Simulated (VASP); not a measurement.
Set up this calculation in VASP 6.6.1, as the native input.

| Item | Value |
| --- | --- |
| Task | single point |
| Functional | r2SCAN |
| Potentials or basis | VASP PAW PBE potentials, release 64 (Mn_pv, O) |
| Cutoff | 660 eV |
| k mesh | 5 × 6 × 8 |
| Occupations | fermi-dirac, width 0.1 eV |
| Spin | no spin polarisation |
| Dipole correction | no |
| Further INCAR settings | ALGO = Normal; EDIFF = 1e-06; NBANDS = 27; ISYM = 0 |

Crystal: MnO.

```
CELL_PARAMETERS angstrom
-2.20500 -2.20500 -4.41000
2.20500 -2.20500 0.00000
-2.20500 -2.20500 0.00000
ATOMIC_POSITIONS crystal
Mn 0.00000 0.00000 0.00000
Mn 0.50000 0.50000 0.00000
O 0.00000 0.50000 0.50000
O 0.50000 0.00000 0.50000
```

One way to write it, as run:

POSCAR

```
MnO
1.0
   -2.2050000000     -2.2050000000     -4.4100000000
    2.2050000000     -2.2050000000      0.0000000000
   -2.2050000000     -2.2050000000      0.0000000000
Mn O
2 2
Direct
    0.0000000000      0.0000000000      0.0000000000
    0.5000000000      0.5000000000      0.0000000000
    0.0000000000      0.5000000000      0.5000000000
    0.5000000000      0.0000000000      0.5000000000
```

INCAR.step1

```
PREC     = Accurate       # precision mode
ENCUT    = 660            # plane-wave cutoff, eV
ISMEAR   = -1             # smearing method
SIGMA    = 0.1            # smearing width, eV
LREAL    = F              # projectors in reciprocal space
LASPH    = T              # aspherical terms in the spheres
NELM     = 120            # most SCF steps
ISYM     = 0            
NBANDS   = 27             # bands
GGA      = PE             # functional
ALGO     = Normal         # electronic algorithm
EDIFF    = 1E-5           # SCF threshold, eV
LWAVE    = T              # write WAVECAR
LCHARG   = F              # write CHGCAR
GGA_COMPAT= F
```

INCAR.step2

```
PREC     = Accurate       # precision mode
ENCUT    = 660            # plane-wave cutoff, eV
EDIFF    = 1E-6           # SCF threshold, eV
ISMEAR   = -1             # smearing method
SIGMA    = 0.1            # smearing width, eV
LREAL    = F              # projectors in reciprocal space
LASPH    = T              # aspherical terms in the spheres
NELM     = 120            # most SCF steps
ALGO     = Normal         # electronic algorithm
ISIF     = 2              # what is computed and relaxed
LWAVE    = F              # write WAVECAR
LCHARG   = F              # write CHGCAR
METAGGA  = R2SCAN         # meta-GGA
LMIXTAU  = T            
ISYM     = 0            
NBANDS   = 27             # bands
ISTART   = 1            
GGA_COMPAT= F
```

KPOINTS

```
Automatic mesh
0
Gamma
  5 6 8
```

Potentials or basis: VASP PAW PBE potentials, release 64 (Mn_pv, O).

Run with:

```sh
$ cat potpaw_PBE.64/Mn_pv/POTCAR potpaw_PBE.64/O/POTCAR > POTCAR
$ cp INCAR.step1 INCAR
$ mpirun -np 1 vasp_std > vasp.out
$ cp INCAR.step2 INCAR
$ mpirun -np 1 vasp_std > vasp.out
```

Results of the run:

The pressure is -34.4 GPa. The band gap on the k mesh is zero (bands 19 and 20 overlap by 0.25 eV).

Caveat: the cell stands under tension; the PAW data sets were made with another functional, which shifts forces and pressure a little; the run has no spin polarisation; semilocal functionals often make such compounds metallic where correlation or magnetic order opens a gap, which also shifts bond lengths.

It took 17 min on 1 thread of Oxide Virtual Turin-like Processor (shared host), peak memory 0.28 GiB.
